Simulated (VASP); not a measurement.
# CeO2 (Fm-3m) in VASP: further runs

Runs on CeO2. Level: r2SCAN. Tasks: single point.

Program: VASP 6.6.1. These are calculated values, not measurements. Logs are shortened: lines on timing, memory, paths and dates and some standing lists are left out, and cuts for length are marked.

## 1. The cell of the first run

Symmetry: Fm-3m, No. 225, cubic system. The conventional cell has a = 5.364 Å, b = 5.364 Å, c = 5.364 Å, α = 90.00°, β = 90.00°, γ = 90.00°. Ce (site symmetry m-3m) has 8 O at 2.32 Å within 3.1 Å. O (site symmetry -43m) has 4 Ce at 2.32 Å and 6 O at 2.68 Å within 3.1 Å.

## 2. Single point, r2SCAN (12.86 Å³/atom)

POSCAR reads:

```
CeO2
1.0
    0.0000000000      2.6819397870      2.6819397870
    2.6819397870      0.0000000000      2.6819397870
    2.6819397870      2.6819397870      0.0000000000
Ce O
1 2
Direct
    0.0000000000      0.0000000000      0.0000000000
    0.2500000000      0.2500000000      0.2500000000
    0.7500000000      0.7500000000      0.7500000000
```

INCAR.step1 reads:

```
ALGO     = Normal         # electronic algorithm
EDIFF    = 1E-4           # SCF threshold, eV
ENCUT    = 520            # plane-wave cutoff, eV
GGA      = PE             # functional
ISMEAR   = 0              # smearing method
LASPH    = True           # aspherical terms in the spheres
LCHARG   = False          # write CHGCAR
LREAL    = False          # projectors in reciprocal space
LWAVE    = True           # write WAVECAR
NBANDS   = 19             # bands
NELM     = 60             # most SCF steps
PREC     = Accurate       # precision mode
SIGMA    = 0.05           # smearing width, eV
```

INCAR.step2 reads:

```
ALGO     = Normal         # electronic algorithm
EDIFF    = 1E-7           # SCF threshold, eV
ENCUT    = 520            # plane-wave cutoff, eV
ISIF     = 2              # what is computed and relaxed
ISMEAR   = 0              # smearing method
ISTART   = 1            
LASPH    = True           # aspherical terms in the spheres
LCHARG   = True           # write CHGCAR
LELF     = True           # ELF
LMIXTAU  = True         
LREAL    = False          # projectors in reciprocal space
LVHAR    = True         
LWAVE    = False          # write WAVECAR
METAGGA  = R2SCAN         # meta-GGA
NBANDS   = 19             # bands
NELM     = 60             # most SCF steps
PREC     = Accurate       # precision mode
SIGMA    = 0.05           # smearing width, eV
```

KPOINTS reads:

```
k-points
0
Gamma
  8 8 8
```

Potentials or basis: VASP PAW PBE potentials, release 64 (Ce, O).

Launch:

```
$ cat potpaw_PBE.64/Ce/POTCAR potpaw_PBE.64/O/POTCAR > POTCAR
$ cp INCAR.step1 INCAR
$ mpirun -np 1 vasp_std > vasp.out
$ cp INCAR.step2 INCAR
$ mpirun -np 1 vasp_std > vasp.out
```

OUTCAR:

```text
EDIFF = 1E-7
   ENCUT = 520
   ISIF = 2
   ISMEAR = 0
   ISTART = 1
   LASPH = True
   LREAL = False
   METAGGA = R2SCAN
   NELM = 60
   PREC = Accurate

 ion  position               nearest neighbor table
   1  0.000  0.000  0.000-   3 2.32   3 2.32   3 2.32   2 2.32   3 2.32   2 2.32   2 2.32   2 2.32

   2  0.250  0.250  0.250-   1 2.32   1 2.32   1 2.32   1 2.32
   3  0.750  0.750  0.750-   1 2.32   1 2.32   1 2.32   1 2.32

  LATTYP: Found a face centered cubic cell.
 ALAT       =     5.3638795740

  Lattice vectors:

 A1 = (   0.0000000000,   2.6819397870,   2.6819397870)
 A2 = (   2.6819397870,   0.0000000000,   2.6819397870)
 A3 = (   2.6819397870,   2.6819397870,   0.0000000000)

Analysis of symmetry for initial positions (statically):
=====================================================================
 Subroutine PRICEL returns:
 Original cell was already a primitive cell.

 Routine SETGRP: Setting up the symmetry group for a
 face centered cubic supercell.

 Subroutine GETGRP returns: Found 48 space group operations
 (whereof 48 operations were pure point group operations)
 out of a pool of 48 trial point group operations.

The static configuration has the point symmetry O_h .

Analysis of symmetry for dynamics (positions and initial velocities):
=====================================================================
 Subroutine PRICEL returns:
 Original cell was already a primitive cell.

 Routine SETGRP: Setting up the symmetry group for a
 face centered cubic supercell.

 Subroutine GETGRP returns: Found 48 space group operations
 (whereof 48 operations were pure point group operations)
 out of a pool of 48 trial point group operations.

The dynamic configuration has the point symmetry O_h .

 Subroutine INISYM returns: Found 48 space group operations
 (whereof 48 operations are pure point group operations),
 and found     1 'primitive' translations

----------------------------------------------------------------------------------------

                                     Primitive cell

  volume of cell :      38.5813

  direct lattice vectors                    reciprocal lattice vectors
     0.000000000  2.681939787  2.681939787    -0.186432224  0.186432224  0.186432224
     2.681939787  0.000000000  2.681939787     0.186432224 -0.186432224  0.186432224
     2.681939787  2.681939787  0.000000000     0.186432224  0.186432224 -0.186432224

  length of vectors
     3.792835620  3.792835620  3.792835620     0.322910085  0.322910085  0.322910085

  position of ions in fractional coordinates (direct lattice)
     0.000000000  0.000000000  0.000000000
     0.250000000  0.250000000  0.250000000
     0.750000000  0.750000000  0.750000000

  ion indices of the primitive-cell ions
   primitive index   ion index
                 1           1
                 2           2
                 3           3

----------------------------------------------------------------------------------------

 KPOINTS: k-points

Automatic generation of k-mesh.
 Grid dimensions read from file:
 generate k-points for:    8    8    8

 Generating k-lattice:

  Cartesian coordinates                     Fractional coordinates (reciprocal lattice)
    -0.023304028  0.023304028  0.023304028     0.125000000  0.000000000  0.000000000
     0.023304028 -0.023304028  0.023304028     0.000000000  0.125000000  0.000000000
     0.023304028  0.023304028 -0.023304028     0.000000000  0.000000000  0.125000000

  Length of vectors
     0.040363761  0.040363761  0.040363761

  Shift w.r.t. Gamma in fractional coordinates (k-lattice)
     0.000000000  0.000000000  0.000000000

 Subroutine IBZKPT returns following result:
 ===========================================

 Found     29 irreducible k-points:

 Following reciprocal coordinates:
            Coordinates               Weight
  0.000000  0.000000  0.000000      1.000000
  0.125000  0.000000  0.000000      8.000000
  0.250000  0.000000  0.000000      8.000000
  0.375000  0.000000  0.000000      8.000000
  0.500000  0.000000  0.000000      4.000000
  0.125000  0.125000  0.000000      6.000000
[... 16 lines left out ...]
  0.500000  0.250000  0.125000     48.000000
 -0.375000  0.250000  0.125000     24.000000
 [... further k-points ...]
   k-points           NKPTS =     29   k-points in BZ     NKDIM =     29   number of bands    NBANDS=     19
   number of dos      NEDOS =    301   number of ions     NIONS =      3
   total plane-waves  NPLWV =  21952
   dimension x,y,z NGX =    28 NGY =   28 NGZ =   28
   dimension x,y,z NGXF=    56 NGYF=   56 NGZF=   56
   ions per type =               1   2
   NGX,Y,Z   is equivalent  to a cutoff of  12.27, 12.27, 12.27 a.u.
   NGXF,Y,Z  is equivalent  to a cutoff of  24.55, 24.55, 24.55 a.u.
 SYSTEM =  unknown system
   PREC   = accura    normal or accurate (medium, high low for compatibility)
   ISTART =      1    job   : 0-new  1-cont  2-samecut
   ICHARG =      0    charge: 1-file 2-atom 10-const
   ISPIN  =      1    spin polarized calculation?
   LNONCOLLINEAR =      F non collinear calculations
   LSORBIT =      F    spin-orbit coupling
   LASPH  =      T    aspherical Exc in radial PAW
   ENCUT  =  520.0 eV  38.22 Ry    6.18 a.u.   7.05  7.05  7.05*2*pi/ulx,y,z
   NELM   =     60;   NELMIN=  2; NELMDL=  0     # of ELM steps
   EDIFF  = 0.1E-06   stopping-criterion for ELM
   LREAL  =      F    real-space projection
   EDIFFG = 0.1E-05   stopping-criterion for IOM
   NSW    =      0    number of steps for IOM
   IBRION =     -1    ionic relax: 0-MD 1-quasi-New 2-CG
   NFREE  =      0    steps in history (QN), initial steepest desc. (CG)
   ISIF   =      2    stress and relaxation
   ISYM   =      2    0-nonsym 1-usesym 2-fastsym
   POTIM  = 0.5000    time-step for ionic-motion
   TEBEG  =    0.0;   TEEND  =   0.0 temperature during run
   PSTRESS=    0.0 pullay stress
   NELECT =      24.0000    total number of electrons
   NUPDOWN=      -1.0000    fix difference up-down
   EMIN   =  10.00;   EMAX   =-10.00  energy-range for DOS
   EFERMI =   0.00;   METHOD = LEGACY
   ISMEAR =     0;   SIGMA  =   0.05  broadening in eV -4-tet -1-fermi 0-gaus
   EFERMI_NEDOS =   21; number of points for ismear=-14 and -15
   IALGO  =     38    algorithm
   IMIX   =      4    mixing-type and parameters
     AMIX     =   0.40;   BMIX     =  1.00
     AMIX_MAG =   1.60;   BMIX_MAG =  1.00
  volume/ion in A,a.u.               =      12.86        86.79
  Fermi-wavevector in a.u.,A,eV,Ry     =   1.397503  2.640899 26.572395  1.953016
  Thomas-Fermi vector in A             =   2.520753
   LORBIT       =      0    0 simple, 1 ext, 2 COOP (PROOUT), +10 PAW based schemes
   METAGGA = R2SCAN    functional components
   LHFCALC =     F    Hartree Fock is set to
   AEXX    =    0.0000 exact exchange contribution
   IVDW    =     0    specifies the selected vdW correction
   LEPSILON=     F    determine dielectric tensor
   LRPA    =     F    only Hartree local field effects (RPA)
 non-spin polarized calculation
 Gauss-broadening in eV      SIGMA  =   0.05
  energy-cutoff  :      520.00
  volume of cell :       38.58
 maximum number of plane-waves:      1056
   NGX = 15   NGY = 15   NGZ = 15

 number of electron      24.0000007 magnetization

 Free energy of the ion-electron system (eV)
  ---------------------------------------------------
  ext. energy  EPLUGINS =         0.00000000
  ---------------------------------------------------
  free energy    TOTEN  =       -53.98927002 eV

  energy without entropy =      -53.98927002  energy(sigma->0) =      -53.98927002

 E-fermi :   5.6939     XC(G=0): -12.2119

 val. band max:        5.3681018518   @ k =  -0.2500   0.2500   0.0000
 cond. band min:       7.6669047640   @ k =   0.5000   0.0000   0.0000
 fundamental gap:      2.2988029121
 Fermi energy:         5.6939206231

 k-point     1 :       0.0000    0.0000    0.0000
  band No.  band energies     occupation
      1     -28.1363      2.00000
      2     -11.9931      2.00000
      3     -11.1147      2.00000
      4      -9.7258      2.00000
      5      -9.7258      2.00000
      6      -9.7258      2.00000
[... 11 lines left out ...]
     18       8.7191      0.00000
     19       8.7191      0.00000

 k-point     2 :       0.1250    0.0000    0.0000
  band No.  band energies     occupation
      1     -28.0997      2.00000
      2     -12.4963      2.00000
      3     -11.2370      2.00000
      4      -9.7673      2.00000
      5      -9.7673      2.00000
      6      -9.2158      2.00000
[... 11 lines left out ...]
     18       8.6265      0.00000
     19       8.6265      0.00000

 k-point     3 :       0.2500    0.0000    0.0000
  band No.  band energies     occupation
      1     -28.0108      2.00000
      2     -13.3245      2.00000
      3     -11.5466      2.00000
      4      -9.8645      2.00000
      5      -9.8645      2.00000
      6      -8.3138      2.00000
[... 11 lines left out ...]
     18       8.5344      0.00000
     19       8.5344      0.00000

 k-point     4 :       0.3750    0.0000    0.0000
  band No.  band energies     occupation
      1     -27.9189      2.00000
      2     -13.9569      2.00000
      3     -11.8252      2.00000
      4      -9.9578      2.00000
      5      -9.9578      2.00000
      6      -7.5849      2.00000
[... 407 lines left out ...]
     18       8.3611      0.00000
     19       8.5190      0.00000

 k-point    23 :       0.5000    0.2500    0.1250
  band No.  band energies     occupation
      1     -27.8683      2.00000
      2     -13.8935      2.00000
      3     -12.7603      2.00000
      4     -10.1156      2.00000
      5      -8.9978      2.00000
      6      -7.7686      2.00000
[... 11 lines left out ...]
     18       8.3734      0.00000
     19       8.6668      0.00000

 k-point    24 :      -0.3750    0.2500    0.1250
  band No.  band energies     occupation
      1     -27.8367      2.00000
      2     -13.9646      2.00000
      3     -13.0238      2.00000
      4     -10.1623      2.00000
      5      -8.7953      2.00000
      6      -7.7071      2.00000
[... 11 lines left out ...]
     18       8.3735      0.00000
     19       8.7576      0.00000

 [... further k-points ...]

------------------------ aborting loop because EDIFF is reached ----------------------------------------

  FORCE on cell =-STRESS in cart. coord.  units (eV):
  Direction    XX          YY          ZZ          XY          YZ          ZX
  --------------------------------------------------------------------------------------
  -------------------------------------------------------------------------------------
  Total        1.9919525      1.9919525      1.9919525      0.0000000      0.0000000     -0.0000000
  in kB       82.7203751     82.7203751     82.7203751      0.0000000      0.0000000     -0.0000000
  external PRESSURE =      82.7203751 kB  Pullay stress =       0.0000000 kB

 VOLUME and BASIS-vectors are now :
 -----------------------------------------------------------------------------
  energy-cutoff  :      520.00
  volume of cell :       38.58
      direct lattice vectors                 reciprocal lattice vectors
     0.000000000  2.681939787  2.681939787    -0.186432224  0.186432224  0.186432224
     2.681939787  0.000000000  2.681939787     0.186432224 -0.186432224  0.186432224
     2.681939787  2.681939787  0.000000000     0.186432224  0.186432224 -0.186432224

 POSITION                                       TOTAL-FORCE (eV/Angst)
 -----------------------------------------------------------------------------------
      0.00000      0.00000      0.00000         0.000000     -0.000000      0.000000
      1.34097      1.34097      1.34097         0.000000      0.000000     -0.000000
      4.02291      4.02291      4.02291        -0.000000     -0.000000      0.000000
 -----------------------------------------------------------------------------------
    total drift:                                0.000000      0.000000      0.000000

  FREE ENERGIE OF THE ION-ELECTRON SYSTEM (eV)
  ---------------------------------------------------
  free  energy   TOTEN  =       -53.9892700165 eV

  energy  without entropy=      -53.9892700165  energy(sigma->0) =      -53.98927002
```

It took 69 s on 1 thread of AMD EPYC 9R45 (Zen 5), shared host; peak memory 0.16 GiB.

Results:

| Item | Value |
| --- | --- |
| Free energy | -53.9893 eV |
| Pressure | 8.3 GPa |
| Band gap on the k mesh | 2.30 eV (least direct gap 2.44 eV) |

Caveat: the cell stands under pressure; the PAW data sets were made with another functional, which shifts forces and pressure a little; spin-orbit coupling is left out, which moves the levels of the heavy elements. Spin polarisation is off, so any magnetic state and its effect on volume and gap are missing.

## 3. Single point, r2SCAN (13.13 Å³/atom)

This run uses another cell than the first one, of 13.13 Å³/atom.

POSCAR reads:

```
CeO2
1.0
    0.0000000000      2.7004365080      2.7004365080
    2.7004365080      0.0000000000      2.7004365080
    2.7004365080      2.7004365080      0.0000000000
Ce O
1 2
Direct
    0.0000000000      0.0000000000      0.0000000000
    0.2500000000      0.2500000000      0.2500000000
    0.7500000000      0.7500000000      0.7500000000
```

INCAR.step1 reads:

```
PREC = Accurate ; ENCUT = 520
ISMEAR = 0 ; SIGMA = 0.05
LREAL = False ; LASPH = True
NELM = 60 ; NBANDS = 19
GGA = PE ; ALGO = Normal
EDIFF = 1E-4 ; LWAVE = True
LCHARG = False
```

INCAR.step2 reads:

```
PREC = Accurate ; ENCUT = 520
EDIFF = 1E-6 ; ISMEAR = 0
SIGMA = 0.05 ; LREAL = False
LASPH = True ; NELM = 60
ALGO = Normal ; ISIF = 2
LWAVE = False ; LCHARG = False
METAGGA = R2SCAN ; LMIXTAU = True
NBANDS = 19 ; ISTART = 1
```

KPOINTS reads:

```
regular mesh
0
Gamma
  8 8 8
```

Potentials or basis: VASP PAW PBE potentials, release 64 (Ce, O).

Launch:

```
$ cat potpaw_PBE.64/Ce/POTCAR potpaw_PBE.64/O/POTCAR > POTCAR
$ cp INCAR.step1 INCAR
$ mpirun -np 1 vasp_std > vasp.out
$ cp INCAR.step2 INCAR
$ mpirun -np 1 vasp_std > vasp.out
```

It took 68 s on 1 thread of AMD EPYC 9R45 (Zen 5), shared host; peak memory 0.16 GiB.

It converged, with:

| Quantity | Value |
| --- | --- |
| Free energy | -54.0215 eV |
| Pressure | 3.8 GPa |
| Band gap on the k mesh | 2.23 eV (least direct gap 2.36 eV) |

Levels at points of the mesh, in eV from the valence-band top:
| k point | band 10 | band 11 | band 12 | band 13 | band 14 | band 15 |
| --- | --- | --- | --- | --- | --- | --- |
| (0.00, 0.00, 0.00) | -0.63 | -0.63 | -0.63 | 2.66 | 2.66 | 2.66 |
| (0.50, 0.00, 0.00) | -1.22 | -0.81 | -0.81 | 2.23 | 2.47 | 2.47 |
| (0.50, 0.50, 0.00) | -0.85 | -0.85 | -0.65 | 2.37 | 2.39 | 2.39 |

Caveat: the cell stands under pressure; the PAW data sets were made with another functional, which shifts forces and pressure a little; spin-orbit coupling is left out, which moves the levels of the heavy elements.

## 4. Single point, r2SCAN

This run uses another cell than the first one, of 13.40 Å³/atom.

POSCAR reads:

```
CeO2
1.0
    0.0000000000      2.7186832541      2.7186832541
    2.7186832541      0.0000000000      2.7186832541
    2.7186832541      2.7186832541      0.0000000000
Ce O
1 2
Direct
    0.0000000000      0.0000000000      0.0000000000
    0.2500000000      0.2500000000      0.2500000000
    0.7500000000      0.7500000000      0.7500000000
```

INCAR.step1 reads:

```
SYSTEM = CeO2
PREC = Accurate
ENCUT = 520
ISMEAR = 0
SIGMA = 0.05
LREAL = .False.
LASPH = .True.
NELM = 80
NBANDS = 19
GGA = PE
ALGO = Normal
EDIFF = 1E-4
LWAVE = .True.
LCHARG = .False.
```

INCAR.step2 reads:

```
SYSTEM = CeO2
PREC = Accurate
ENCUT = 520
EDIFF = 1E-6
ISMEAR = 0
SIGMA = 0.05
LREAL = .False.
LASPH = .True.
NELM = 80
ALGO = Normal
ISIF = 2
LWAVE = .False.
LCHARG = .False.
METAGGA = R2SCAN
LMIXTAU = .True.
NBANDS = 19
ISTART = 1
```

KPOINTS reads:

```
Automatic mesh
0
Gamma
  8 8 8
  0 0 0
```

Launch:

```
$ cat potpaw_PBE.64/Ce/POTCAR potpaw_PBE.64/O/POTCAR > POTCAR
$ cp INCAR.step1 INCAR
$ mpirun -np 1 vasp_std > vasp.out
$ cp INCAR.step2 INCAR
$ mpirun -np 1 vasp_std > vasp.out
```

Run time: 78 s. Hardware: 1 thread of AMD EPYC 9R45 (Zen 5), shared host; peak memory 0.16 GiB.

It converged, with:

```yaml
Free_energy: -54.0324 eV
Pressure: -0.2 GPa
Band_gap_on_the_k_mesh: 2.16 eV (least direct gap 2.29 eV)
```

Levels at points of the mesh, in eV from the valence-band top:
```
           k point  band 9  band 10  band 11  band 12  band 13  band 14  band 15  band 16
(0.00, 0.00, 0.00)   -3.87    -0.60    -0.60    -0.60     2.57     2.57     2.57     2.72
(0.50, 0.00, 0.00)   -1.31    -1.20    -0.79    -0.79     2.16     2.39     2.39     2.58
(0.50, 0.50, 0.00)   -1.22    -0.80    -0.80    -0.61     2.30     2.31     2.31     2.46
```

Caveat: the PAW data sets were made with another functional, which shifts forces and pressure a little; spin-orbit coupling is left out, which moves the levels of the heavy elements.

## 5. Overview

```csv
cell,gap on the mesh (eV),pressure (GPa)
"a = 3.793 Å, angles 60.0°, 3 atoms",2.30,8.3
"a = 3.819 Å, angles 60.0°, 3 atoms",2.23,3.8
"a = 3.845 Å, angles 60.0°, 3 atoms",2.16,-0.2
```

Alike in all rows: task single point; level r2SCAN; potentials or basis VASP PAW PBE potentials, release 64 (Ce, O); no spin polarisation; k mesh 8 × 8 × 8; cutoff (eV) 520; smearing gaussian 0.05 eV.

Caveats: the PAW data sets were made with another functional, which shifts forces and pressure a little; spin-orbit coupling is left out, which moves the levels of the heavy elements; the cell stands under pressure (at least some runs).

Total energies depend on the potentials used, so only differences within one code and one set of settings carry meaning.
